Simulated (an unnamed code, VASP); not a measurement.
# Pt: VASP beside the unnamed code

```xyz
1
Lattice="0.0000 1.9468 1.9468 1.9468 0.0000 1.9468 1.9468 1.9468 0.0000" Properties=species:S:1:pos:R:3 pbc="T T T"
Pt    0.0000    0.0000    0.0000
```

Alike in both runs: functional LDA; k mesh 18 × 18 × 18; occupations gaussian, width 0.1 eV; no spin polarisation.

The unnamed code relaxed the structure, and its values are those at the end. VASP's run is a single point on that final structure, the one shown.

```csv
,VASP,unnamed code
version,VASP 6.6.1,unnamed code
potentials or method,"VASP PAW LDA potentials, release 64 (Pt), cutoff 500 eV","scalar-relativistic, plane waves, PAW"
valence electrons in the cell,10,18
```

|  | VASP | unnamed code | unnamed code less VASP |
| --- | --- | --- | --- |
| gap on the k mesh at the Fermi level (eV) | none | none | - |
| pressure (GPa) | 0.8 | 0.0 | -0.81 |

LDA's correlation is that of Perdew and Zunger in VASP and of Perdew and Wang (1992) in the unnamed code. A gap of «none» marks a metal or a gap that the smearing closes. VASP's potentials hold 10 valence electrons a cell and the unnamed code's 18, so a difference there can come from the potentials and not from the codes.

Spin-orbit coupling is off throughout.

Time and hardware:

|  | VASP | unnamed code |
| --- | --- | --- |
| wall time | not given | 4.7 s |
| run on | 1 core | 4 threads |
| processor | Intel Xeon Platinum 8488C (Sapphire Rapids) | Intel Xeon Platinum 8375C (Ice Lake) |
| launch command | `mpirun -np 1 vasp_std > vasp.out` | `dft run input.yaml --threads 4 --pin off --max-ram 10240MiB --backend cpu --events-out ev --progress --plain --runs-dir out` |

Each run was timed once on a host shared with other jobs, which can slow it. The unnamed code's time covers its whole relaxation, of 6 steps. The unnamed code was a development build.
